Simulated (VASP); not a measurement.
A run of VASP 6.6.1:

Contents of INCAR:

```
SYSTEM = LuSi2Rh2
PREC = Accurate
ENCUT = 520
EDIFF = 1E-6
ISMEAR = -1
SIGMA = 0.15
LREAL = .FALSE.
LASPH = .TRUE.
NELM = 60
ALGO = Normal
ISIF = 2
LWAVE = .FALSE.
LCHARG = .FALSE.
GGA = B5
ALDAX = 1.0
AGGAX = 1.0
AGGAC = 1.0
ALDAC = 0.0
IVDW = 12
VDW_S6 = 1.0
VDW_S8 = 2.6996
VDW_A1 = 0.4298
VDW_A2 = 4.2359
NBANDS = 40
```

Contents of KPOINTS:

```
regular mesh
0
G
  11 11 11
  0 0 0
```

Contents of POSCAR:

```
LuSi2Rh2
1.0
   -2.0001230167      2.0001230167      4.8683661508
    2.0001230167     -2.0001230167      4.8683661508
    2.0001230167      2.0001230167     -4.8683661508
Lu Si Rh
1 2 2
Direct
    0.0000000000      0.0000000000      0.0000000000
    0.3811890369      0.3811890369      0.0000000000
    0.6188109631      0.6188109631      0.0000000000
    0.7500000000      0.2500000000      0.5000000000
    0.2500000000      0.7500000000      0.5000000000
```

Potentials or basis: VASP PAW PBE potentials, release 64 (Lu, Si, Rh_pv).

Launch:

```sh
$ cat potpaw_PBE.64/Lu/POTCAR potpaw_PBE.64/Si/POTCAR potpaw_PBE.64/Rh_pv/POTCAR > POTCAR
$ mpirun -np 1 vasp_std > vasp.out
```

Hardware: 1 thread of Intel(R) Xeon(R) Platinum 8559C (Emerald Rapids), on a shared host.

Question: Estimate the wall time of this run.

Answer: It took 5.4 min on 1 thread of Intel(R) Xeon(R) Platinum 8559C (Emerald Rapids), with other jobs on the host, peak memory 0.54 GiB. Counts: scf iterations 14, k points 126.
